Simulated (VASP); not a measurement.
A run of VASP 6.6.1 is set up as follows.

INCAR

```
PREC = Accurate
ENCUT = 600
EDIFF = 1E-6
ISMEAR = 0
SIGMA = 0.15
LREAL = False
LASPH = True
NELM = 120
ALGO = Normal
ISIF = 2
LWAVE = False
LCHARG = False
GGA = PE
NBANDS = 36
GGA_COMPAT = False
```

Contents of KPOINTS:

```
Automatic mesh
0
Gamma
  3 3 2
```

The input POSCAR:

```
Hg3GeO
1.0
    5.3925680685      0.0000000000      0.0000000000
    0.0000000000      5.3925680685      0.0000000000
    0.0000000000      0.0000000000      5.4034734197
Ge Hg O
1 3 1
Direct
    0.0000000000      0.0000000000      0.5000000000
    0.0000000000      0.5000000000      0.0000000000
    0.5000000000      0.0000000000      0.0000000000
    0.0000000000      0.0000000000      0.0000000000
    0.5000000000      0.5000000000      0.0000000000
```

Potentials or basis: VASP PAW PBE potentials, release 64 (Ge_d, Hg, O).

Run with:

```sh
$ cat potpaw_PBE.64/Ge_d/POTCAR potpaw_PBE.64/Hg/POTCAR potpaw_PBE.64/O/POTCAR > POTCAR
$ mpirun -np 1 vasp_std > vasp.out
```

**Question.** What does it give for the pressure?

**Answer.** 0.5 GPa.

**Question.** What does it give for the band gap on the k mesh?

**Answer.** Zero (bands 28 and 29 overlap by 1.22 eV).

Stress tensor (GPa, compression positive):
```
 0.90  0.00  0.00
 0.00  0.90  0.00
 0.00  0.00 -0.32
```

Caveat: the k points lie up to 0.58 Å⁻¹ apart, too coarse for converged energies and pressures of a metal; spin-orbit coupling is left out, which moves the levels of the heavy elements.

Run time: the PBE single point behind this (5 atoms in its input) took 58 s of wall time on one MPI rank of Intel Xeon 8481C. The host was shared with other jobs.
